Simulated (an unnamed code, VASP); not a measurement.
Ta4As3: VASP beside the unnamed code

The input INCAR:

```
ALGO = Normal ; EDIFF = 1E-6
ENCUT = 500 ; GGA = PS
GGA_COMPAT = F ; ISIF = 2
ISMEAR = -1 ; LASPH = T
LCHARG = T ; LELF = T
LREAL = F ; LVHAR = T
LWAVE = F ; NBANDS = 72
NELM = 120 ; PREC = Accurate
SIGMA = 0.1
```

The input KPOINTS:

```
k-points
0
Gamma
  6 6 6
```

Contents of POSCAR:

```
Ta4As3
1.0
   -4.0074190000      4.0074190000      4.0074190000
    4.0074190000     -4.0074190000      4.0074190000
    4.0074190000      4.0074190000     -4.0074190000
Ta As
8 6
Direct
    0.1480000000      0.1480000000      0.1480000000
    0.8520000000      0.5000000000      0.0000000000
    0.5000000000      0.0000000000      0.3520000000
    0.0000000000      0.8520000000      0.5000000000
    0.3520000000      0.5000000000      0.0000000000
    0.6480000000      0.6480000000      0.6480000000
    0.0000000000      0.3520000000      0.5000000000
    0.5000000000      0.0000000000      0.8520000000
    0.2500000000      0.6250000000      0.3750000000
    0.3750000000      0.2500000000      0.6250000000
    0.7500000000      0.8750000000      0.1250000000
    0.1250000000      0.7500000000      0.8750000000
    0.6250000000      0.3750000000      0.2500000000
    0.8750000000      0.1250000000      0.7500000000
```

Input for the unnamed code:

```yaml
crystal:
  lattice:
    - [-4.007419, 4.007419, 4.007419]
    - [4.007419, -4.007419, 4.007419]
    - [4.007419, 4.007419, -4.007419]
  atoms:
    - { symbol: Ta, position: [0.148, 0.148, 0.148] }
    - { symbol: Ta, position: [0.852, 0.5, 0.0] }
    - { symbol: Ta, position: [0.5, 0.0, 0.352] }
    - { symbol: Ta, position: [0.0, 0.852, 0.5] }
    - { symbol: Ta, position: [0.352, 0.5, 0.0] }
    - { symbol: Ta, position: [0.648, 0.648, 0.648] }
    - { symbol: Ta, position: [0.0, 0.352, 0.5] }
    - { symbol: Ta, position: [0.5, 0.0, 0.852] }
    - { symbol: As, position: [0.25, 0.625, 0.375] }
    - { symbol: As, position: [0.375, 0.25, 0.625] }
    - { symbol: As, position: [0.75, 0.875, 0.125] }
    - { symbol: As, position: [0.125, 0.75, 0.875] }
    - { symbol: As, position: [0.625, 0.375, 0.25] }
    - { symbol: As, position: [0.875, 0.125, 0.75] }
  symmetry: { tolerance: 0.0003 }
kpoints:
  mp_grid: { grid: [6, 6, 6], shift: [0, 0, 0] }
  band_path:
    path:
      - [0.0, 0.0, 0.0]
      - [0.5, -0.5, 0.5]
      - [0.0, 0.0, 0.5]
      - [0.0, 0.0, 0.0]
      - [0.25, 0.25, 0.25]
      - [0.5, -0.5, 0.5]
      - [0.25, 0.25, 0.25]
      - [0.0, 0.0, 0.5]
    npoints: 8
magnetization:
  spin_polarized: false
scf:
  occupations: { method: fermi_dirac }
  lower_state_search: "off"
  max_iter: 200
hamiltonian:
  pseudopotentials: { kind: paw }
  xc: pbesol
basis:
  ecutwfc: 420
  fft_grid_basis: typed
output:
  forces: true
  stress: true
  eigenvalues: true
  bader: true
  populations: true
  elf: true
  write_potential: true
  volumetric_format: npy
  dos:
    e_range: [-12, 8]
    de: 0.05
    projected: { site_lists: { As: [As], Ta: [Ta] } }
checkpoint:
  read: saved_state
```

Alike in both runs: task single point; functional PBEsol; k mesh 6 × 6 × 6; no spin polarisation.

```csv
,VASP,unnamed code
version,VASP 6.6.1,unnamed code
potentials or method,"VASP PAW PBE potentials, release 64 (Ta_pv, As)",PAW plane waves
plane-wave cutoff (eV),500,420
occupations,"fermi-dirac, width 0.1 eV",fermi-dirac
valence electrons in the cell,118,194
```

```tsv
	VASP	unnamed code	unnamed code less VASP
pressure (GPa)	-15.7	-16.1	-0.36
rms of the force components (eV/Å)	0.476	0.472	-0.0041
```

VASP's potentials were made for PBE, not for PBEsol. Atom by atom the forces differ by 0.004 eV/Å (rms over components). VASP's potentials hold 118 valence electrons a cell and the unnamed code's 194, so a difference there can come from the potentials and not from the codes.

Neither program's run includes spin-orbit coupling.
